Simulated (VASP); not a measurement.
# Ho2O (P6/mmm) in VASP: single point with PBE

Aim: the single point of Ho2O with PBE.

Program: VASP 6.6.1. These are calculated values, not measurements. Logs are shortened: lines on timing, memory, paths and dates and some standing lists are left out, and cuts for length are marked.

## 1. The cell of the first run

Symmetry: P6/mmm, No. 191, hexagonal system. The conventional cell has a = 6.247 Å, b = 6.247 Å, c = 7.340 Å, α = 90.00°, β = 90.00°, γ = 120.00°. Within 2.6 Å of Ho (site symmetry 3m) lie 1 O at 1.98 Å. O (site symmetry -6m2) has 2 Ho at 1.98 Å within 2.6 Å.

The cell was generated, and may not be a known phase.

## 2. Single point, PBE

INCAR

```
PREC = Accurate
ENCUT = 600
EDIFF = 1E-6
ISMEAR = 0
SIGMA = 0.2
LREAL = False
LASPH = True
NELM = 200
ALGO = Normal
ISIF = 2
LWAVE = False
LCHARG = False
GGA = PE
NBANDS = 33
GGA_COMPAT = False
LMAXMIX = 6
```

KPOINTS

```
Automatic mesh
0
Gamma
  4 4 2
```

POSCAR

```
Ho2O
1.0
    6.2467118169      0.0000000000      0.0000000000
   -3.1233559084      5.4098111235      0.0000000000
    0.0000000000      0.0000000000      7.3398479093
Ho O
4 2
Direct
    0.3333333333      0.6666666667      0.7304633512
    0.3333333333      0.6666666667      0.2695366488
    0.6666666667      0.3333333333      0.2695366488
    0.6666666667      0.3333333333      0.7304633512
    0.3333333333      0.6666666667      0.0000000000
    0.6666666667      0.3333333333      0.0000000000
```

Potentials or basis: VASP PAW PBE potentials, release 64 (Ho_3, O), 4f in core.

Run with:

```sh
$ cat potpaw_PBE.64/Ho_3/POTCAR potpaw_PBE.64/O/POTCAR > POTCAR
$ mpirun -np 1 vasp_std > vasp.out
```

OUTCAR:

```text
PREC = Accurate
   ENCUT = 600
   EDIFF = 1E-6
   ISMEAR = 0
   LREAL = False
   LASPH = True
   NELM = 200
   ISIF = 2
   GGA = PE

 ion  position               nearest neighbor table
   1  0.333  0.667  0.730-   5 1.98   2 3.38   4 3.61   4 3.61   4 3.61
   2  0.333  0.667  0.270-   5 1.98   1 3.38   3 3.61   3 3.61   3 3.61
   3  0.667  0.333  0.270-   6 1.98   4 3.38   2 3.61   2 3.61   2 3.61
   4  0.667  0.333  0.730-   6 1.98   3 3.38   1 3.61   1 3.61   1 3.61
   5  0.333  0.667  0.000-   1 1.98   2 1.98
   6  0.667  0.333  0.000-   3 1.98   4 1.98

  LATTYP: Found a hexagonal cell.
 ALAT       =     6.2467118169
 C/A-ratio  =     1.1749938407

  Lattice vectors:

 A1 = (   6.2467118169,   0.0000000000,   0.0000000000)
 A2 = (  -3.1233559084,   5.4098111235,   0.0000000000)
 A3 = (   0.0000000000,   0.0000000000,   7.3398479093)

Analysis of symmetry for initial positions (statically):
=====================================================================
 Subroutine PRICEL returns:
 Original cell was already a primitive cell.

 Routine SETGRP: Setting up the symmetry group for a
 hexagonal supercell.

 Subroutine GETGRP returns: Found 24 space group operations
 (whereof 24 operations were pure point group operations)
 out of a pool of 24 trial point group operations.

The static configuration has the point symmetry D_6h.

Analysis of symmetry for dynamics (positions and initial velocities):
=====================================================================
 Subroutine PRICEL returns:
 Original cell was already a primitive cell.

 Routine SETGRP: Setting up the symmetry group for a
 hexagonal supercell.

 Subroutine GETGRP returns: Found 24 space group operations
 (whereof 24 operations were pure point group operations)
 out of a pool of 24 trial point group operations.

The dynamic configuration has the point symmetry D_6h.

 Subroutine INISYM returns: Found 24 space group operations
 (whereof 24 operations are pure point group operations),
 and found     1 'primitive' translations

----------------------------------------------------------------------------------------

                                     Primitive cell

  volume of cell :     248.0394

  direct lattice vectors                    reciprocal lattice vectors
     6.246711817  0.000000000  0.000000000     0.160084222  0.092424669  0.000000000
    -3.123355908  5.409811123  0.000000000     0.000000000  0.184849337  0.000000000
     0.000000000  0.000000000  7.339847909     0.000000000  0.000000000  0.136242605

  length of vectors
     6.246711817  6.246711817  7.339847909     0.184849337  0.184849337  0.136242605

  position of ions in fractional coordinates (direct lattice)
     0.333333333  0.666666667  0.730463351
     0.333333333  0.666666667  0.269536649
     0.666666667  0.333333333  0.269536649
     0.666666667  0.333333333  0.730463351
     0.333333333  0.666666667  0.000000000
     0.666666667  0.333333333  0.000000000

  ion indices of the primitive-cell ions
   primitive index   ion index
                 1           1
                 2           2
                 3           3
                 4           4
                 5           5
                 6           6

----------------------------------------------------------------------------------------

 KPOINTS: Automatic mesh

Automatic generation of k-mesh.
 Grid dimensions read from file:
 generate k-points for:    4    4    2

 Generating k-lattice:

  Cartesian coordinates                     Fractional coordinates (reciprocal lattice)
     0.040021055  0.023106167  0.000000000     0.250000000  0.000000000  0.000000000
     0.000000000  0.046212334  0.000000000     0.000000000  0.250000000  0.000000000
     0.000000000  0.000000000  0.068121303     0.000000000  0.000000000  0.500000000

  Length of vectors
     0.046212334  0.046212334  0.068121303

  Shift w.r.t. Gamma in fractional coordinates (k-lattice)
     0.000000000  0.000000000  0.000000000

 Subroutine IBZKPT returns following result:
 ===========================================

 Found      8 irreducible k-points:

 Following reciprocal coordinates:
            Coordinates               Weight
  0.000000  0.000000  0.000000      1.000000
  0.250000  0.000000  0.000000      6.000000
  0.500000  0.000000  0.000000      3.000000
  0.250000  0.250000  0.000000      6.000000
  0.000000  0.000000  0.500000      1.000000
  0.250000  0.000000  0.500000      6.000000
  0.500000  0.000000  0.500000      3.000000
  0.250000  0.250000  0.500000      6.000000
   k-points           NKPTS =      8   k-points in BZ     NKDIM =      8   number of bands    NBANDS=     33
   number of dos      NEDOS =    301   number of ions     NIONS =      6
   total plane-waves  NPLWV = 150000
   dimension x,y,z NGX =    50 NGY =   50 NGZ =   60
   dimension x,y,z NGXF=   100 NGYF=  100 NGZF=  120
   ions per type =               4   2
   NGX,Y,Z   is equivalent  to a cutoff of  13.31, 13.31, 13.59 a.u.
   NGXF,Y,Z  is equivalent  to a cutoff of  26.61, 26.61, 27.18 a.u.
 SYSTEM =  unknown system
   PREC   = accura    normal or accurate (medium, high low for compatibility)
   ISTART =      0    job   : 0-new  1-cont  2-samecut
   ICHARG =      2    charge: 1-file 2-atom 10-const
   ISPIN  =      1    spin polarized calculation?
   LNONCOLLINEAR =      F non collinear calculations
   LSORBIT =      F    spin-orbit coupling
   LASPH  =      T    aspherical Exc in radial PAW
   ENCUT  =  600.0 eV  44.10 Ry    6.64 a.u.  12.48 12.48 14.66*2*pi/ulx,y,z
   NELM   =    200;   NELMIN=  2; NELMDL= -5     # of ELM steps
   EDIFF  = 0.1E-05   stopping-criterion for ELM
   LREAL  =      F    real-space projection
[... 7 lines left out ...]
   TEBEG  =    0.0;   TEEND  =   0.0 temperature during run
   PSTRESS=    0.0 pullay stress
   NELECT =      48.0000    total number of electrons
   NUPDOWN=      -1.0000    fix difference up-down
   EMIN   =  10.00;   EMAX   =-10.00  energy-range for DOS
   EFERMI =   0.00;   METHOD = LEGACY
   ISMEAR =     0;   SIGMA  =   0.20  broadening in eV -4-tet -1-fermi 0-gaus
   EFERMI_NEDOS =   21; number of points for ismear=-14 and -15
   IALGO  =     38    algorithm
   IMIX   =      4    mixing-type and parameters
     AMIX     =   0.40;   BMIX     =  1.00
     AMIX_MAG =   1.60;   BMIX_MAG =  1.00
  volume/ion in A,a.u.               =      41.34       278.98
  Fermi-wavevector in a.u.,A,eV,Ry     =   0.946924  1.789427 12.199864  0.896665
  Thomas-Fermi vector in A             =   2.074968
   LORBIT       =      0    0 simple, 1 ext, 2 COOP (PROOUT), +10 PAW based schemes
   GGA     = PE    functional components
   LHFCALC =     F    Hartree Fock is set to
   AEXX    =    0.0000 exact exchange contribution
   IVDW    =     0    specifies the selected vdW correction
   LEPSILON=     F    determine dielectric tensor
   LRPA    =     F    only Hartree local field effects (RPA)
 non-spin polarized calculation
 Gauss-broadening in eV      SIGMA  =   0.20
  energy-cutoff  :      600.00
  volume of cell :      248.04
 maximum number of plane-waves:      8310
 NGX is ok and might be reduce to    50
   NGX = 25   NGY = 25   NGZ = 29

 number of electron      47.9999996 magnetization

 Free energy of the ion-electron system (eV)
  ---------------------------------------------------
  ext. energy  EPLUGINS =         0.00000000
  ---------------------------------------------------
  free energy    TOTEN  =       -33.07101259 eV

  energy without entropy =      -32.92509427  energy(sigma->0) =      -32.99805343

 E-fermi :   0.5472     XC(G=0):  -7.2424

 val. band max:        0.5137727977   @ k =   0.5000   0.0000   0.5000
 cond. band min:       0.5542527329   @ k =   0.2500   0.2500   0.0000
 fundamental gap:      0.0404799352
 Fermi energy:         0.5472481482

 k-point     1 :       0.0000    0.0000    0.0000
  band No.  band energies     occupation
      1     -24.9182      2.00000
      2     -24.8691      2.00000
      3     -24.3077      2.00000
      4     -24.3077      2.00000
      5     -24.2684      2.00000
      6     -24.2684      2.00000
[... 25 lines left out ...]
     32       2.3227      0.00000
     33       2.7169      0.00000

 k-point     2 :       0.2500    0.0000    0.0000
  band No.  band energies     occupation
      1     -24.9120      2.00000
      2     -24.8754      2.00000
      3     -24.3143      2.00000
      4     -24.2891      2.00000
      5     -24.2747      2.00000
      6     -24.2503      2.00000
[... 25 lines left out ...]
     32       2.8577      0.00000
     33       2.9109      0.00000

 k-point     3 :       0.5000    0.0000    0.0000
  band No.  band energies     occupation
      1     -24.9019      2.00000
      2     -24.8855      2.00000
      3     -24.3205      2.00000
      4     -24.2806      2.00000
      5     -24.2628      2.00000
      6     -24.2247      2.00000
[... 25 lines left out ...]
     32       2.9065      0.00000
     33       3.2033      0.00000

 k-point     4 :       0.2500    0.2500    0.0000
  band No.  band energies     occupation
      1     -24.9019      2.00000
      2     -24.8855      2.00000
      3     -24.3240      2.00000
      4     -24.2839      2.00000
      5     -24.2533      2.00000
      6     -24.2156      2.00000
[... 25 lines left out ...]
     32       2.7041      0.00000
     33       3.1990      0.00000

 k-point     5 :       0.0000    0.0000    0.5000
  band No.  band energies     occupation
      1     -24.7279      2.00000
      2     -24.6847      2.00000
      3     -24.4017      2.00000
      4     -24.3606      2.00000
      5     -24.2958      2.00000
      6     -24.2958      2.00000
[... 25 lines left out ...]
     32       2.0793      0.00000
     33       2.2012      0.00000

 k-point     6 :       0.2500    0.0000    0.5000
  band No.  band energies     occupation
      1     -24.7224      2.00000
      2     -24.6902      2.00000
      3     -24.3965      2.00000
      4     -24.3659      2.00000
      5     -24.3023      2.00000
      6     -24.2868      2.00000
[... 25 lines left out ...]
     32       2.3998      0.00000
     33       2.7555      0.00000

 k-point     7 :       0.5000    0.0000    0.5000
  band No.  band energies     occupation
      1     -24.7135      2.00000
      2     -24.6992      2.00000
      3     -24.3881      2.00000
      4     -24.3744      2.00000
      5     -24.3084      2.00000
      6     -24.2928      2.00000
[... 25 lines left out ...]
     32       2.9621      0.00000
     33       3.5544      0.00000

 k-point     8 :       0.2500    0.2500    0.5000
  band No.  band energies     occupation
      1     -24.7135      2.00000
      2     -24.6992      2.00000
      3     -24.3881      2.00000
      4     -24.3744      2.00000
      5     -24.3118      2.00000
      6     -24.2961      2.00000
[... 25 lines left out ...]
     32       2.6185      0.00000
     33       2.7343      0.00000

------------------------ aborting loop because EDIFF is reached ----------------------------------------

  FORCE on cell =-STRESS in cart. coord.  units (eV):
  Direction    XX          YY          ZZ          XY          YZ          ZX
  --------------------------------------------------------------------------------------
  -------------------------------------------------------------------------------------
  Total        0.0081872      0.0081872      3.3106225      0.0000000      0.0000000     -0.0000000
  in kB        0.0528844      0.0528844     21.3845251      0.0000000      0.0000000     -0.0000000
  external PRESSURE =       7.1634313 kB  Pullay stress =       0.0000000 kB

 VOLUME and BASIS-vectors are now :
 -----------------------------------------------------------------------------
  energy-cutoff  :      600.00
  volume of cell :      248.04
      direct lattice vectors                 reciprocal lattice vectors
     6.246711817  0.000000000  0.000000000     0.160084222  0.092424669  0.000000000
    -3.123355908  5.409811123  0.000000000     0.000000000  0.184849337  0.000000000
     0.000000000  0.000000000  7.339847909     0.000000000  0.000000000  0.136242605

 POSITION                                       TOTAL-FORCE (eV/Angst)
 -----------------------------------------------------------------------------------
     -0.00000      3.60654      5.36149         0.000000     -0.000000     -0.357782
     -0.00000      3.60654      1.97836        -0.000000      0.000000      0.357782
      3.12336      1.80327      1.97836         0.000000      0.000000      0.357782
      3.12336      1.80327      5.36149        -0.000000      0.000000     -0.357782
     -0.00000      3.60654      0.00000         0.000000     -0.000000      0.000000
      3.12336      1.80327      0.00000        -0.000000      0.000000      0.000000
 -----------------------------------------------------------------------------------
    total drift:                                0.000000     -0.000000     -0.000000

  FREE ENERGIE OF THE ION-ELECTRON SYSTEM (eV)
  ---------------------------------------------------
  free  energy   TOTEN  =       -33.0710125919 eV

  energy  without entropy=      -32.9250942712  energy(sigma->0) =      -32.99805343
```

Wall time 2.9 min (1 thread of Intel Xeon 6975P-C (Granite Rapids), shared host); peak memory 0.4 GiB.

What came out:

```
Free energy            : -33.0710 eV
Pressure               : 0.7 GPa
Largest force          : 0.358 eV/Å
Band gap on the k mesh : zero (bands 24 and 25 overlap by 0.21 eV)
```

Forces in eV/Å, atoms in the order of the input:
```
Ho   0.000  0.000 -0.358
Ho   0.000  0.000  0.358
Ho   0.000  0.000  0.358
Ho   0.000  0.000 -0.358
O    0.000  0.000  0.000
O    0.000  0.000  0.000
```

Levels at points of the mesh, in eV from the Fermi level:
```
           k point  band 22  band 23  band 24  band 25  band 26  band 27
(0.00, 0.00, 0.00)    -1.41     0.17     0.17     0.31     0.63     0.63
(0.50, 0.00, 0.00)    -1.27    -0.41    -0.22     0.05     0.37     0.78
(0.00, 0.00, 0.50)    -1.94     0.01     0.01     0.77     0.77     1.44
(0.50, 0.00, 0.50)    -1.07    -0.77    -0.16    -0.03     0.13     0.72
```

Caveat: the k points lie up to 0.43 Å⁻¹ apart; spin-orbit coupling is left out, which moves the levels of the heavy elements; the 4f electrons are frozen in the core, so they carry no moment and show no levels; the run has no spin polarisation. Spin polarisation is off, so any magnetic state and its effect on volume and gap are missing.

The gap in the log of VASP goes by the Fermi energy; the results here count the filled bands.